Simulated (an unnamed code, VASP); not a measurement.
# Two plane-wave programs on MgO

File POSCAR:

```
MgO
1.0
    2.5391396215      0.0000000000      0.0000000000
    0.0000000000      2.5391396215      0.0000000000
    0.0000000000      0.0000000000      2.6049512779
Mg O
1 1
Direct
    0.0000000000      0.0000000000      0.0000000000
    0.5000000000      0.5000000000      0.5000000000
```

File INCAR.step1:

```
SYSTEM = MgO
ALGO     = Normal         ! electronic algorithm
EDIFF    = 1E-4           ! SCF threshold, eV
ENCUT    = 520            ! plane-wave cutoff, eV
GGA      = PE             ! functional
ISMEAR   = 0              ! smearing method
LASPH    = .TRUE.         ! aspherical terms in the spheres
LCHARG   = .FALSE.        ! write CHGCAR
LREAL    = .FALSE.        ! projectors in reciprocal space
LWAVE    = .TRUE.         ! write WAVECAR
NBANDS   = 11             ! bands
NELM     = 100            ! most SCF steps
PREC     = Accurate       ! precision mode
SIGMA    = 0.01           ! smearing width, eV
```

INCAR.step2

```
SYSTEM = MgO
ALGO     = Normal         ! electronic algorithm
EDIFF    = 1E-6           ! SCF threshold, eV
ENCUT    = 520            ! plane-wave cutoff, eV
ISIF     = 2              ! what is computed and relaxed
ISMEAR   = 0              ! smearing method
ISTART   = 1            
LASPH    = .TRUE.         ! aspherical terms in the spheres
LCHARG   = .FALSE.        ! write CHGCAR
LMIXTAU  = .TRUE.       
LREAL    = .FALSE.        ! projectors in reciprocal space
LWAVE    = .FALSE.        ! write WAVECAR
METAGGA  = R2SCAN         ! meta-GGA
NBANDS   = 11             ! bands
NELM     = 100            ! most SCF steps
PREC     = Accurate       ! precision mode
SIGMA    = 0.01           ! smearing width, eV
```

KPOINTS

```
k-points
0
G
  10 10 10
  0 0 0
```

Input for the unnamed code:

```yaml
crystal:
  lattice:
    - [2.5391396215, 0.0, 0.0]
    - [0.0, 2.5391396215, 0.0]
    - [0.0, 0.0, 2.6049512779]
  atoms:
    - { symbol: Mg, position: [0.0, 0.0, 0.0] }
    - { symbol: O, position: [0.5, 0.5, 0.5] }
kpoints:
  mp_grid: { grid: [10, 10, 10] }
  band_path:
    path:
      - [0.0, 0.0, 0.0]
      - [0.0, 0.5, 0.0]
      - [0.5, 0.5, 0.0]
      - [0.5, 0.5, 0.5]
      - [0.0, 0.5, 0.5]
    npoints: 1
hamiltonian:
  xc: r2scan
scf:
  occupations: { method: fixed }
  n_extra_bands: 4
output:
  forces: true
  stress: true
  eigenvalues: true
```

Change from the starting cell: epitaxial_xy strain -3.2%.

Alike in both runs: task single point; functional r2SCAN; k mesh 10 × 10 × 10; no spin polarisation.

|  | VASP | unnamed code |
| --- | --- | --- |
| version | VASP 6.6.1 | unnamed code |
| potentials or method | VASP PAW PBE potentials, release 64 (Mg, O) | plane waves, PAW |
| plane-wave cutoff (eV) | 520 | 500 |
| occupations | gaussian, width 0.01 eV | fixed |
| valence electrons in the cell | 8 | 16 |

VASP gave:

| Quantity | Value |
| --- | --- |
| gap on the k mesh at the Fermi level (eV) | 4.06 |
| pressure (GPa) | 12.0 |
| traceless stress, the component that is largest in VASP (GPa) | -13.48 |

Q: What did the unnamed code give for the same quantities?

A: gap on the k mesh at the Fermi level (eV): 4.10; pressure (GPa): 13.4; traceless stress, the component that is largest in VASP (GPa): -13.39.

VASP's potentials were made for PBE, not for r2SCAN. VASP's potentials hold 8 valence electrons a cell and the unnamed code's 16, so a difference there can come from the potentials and not from the codes.

Run times:

- unnamed code: 1.3 s of wall time on 4 threads of an Arm Neoverse V1, started by `dft run input.yaml --threads 4 --pin off --max-ram 3686MiB --backend cpu --events-out ev --progress --plain --runs-dir out`.

Each run was timed once on a shared host, so it is rough. A run may also have computed things that aren't shown. The unnamed code was a development build. These times show the scale of the cost.
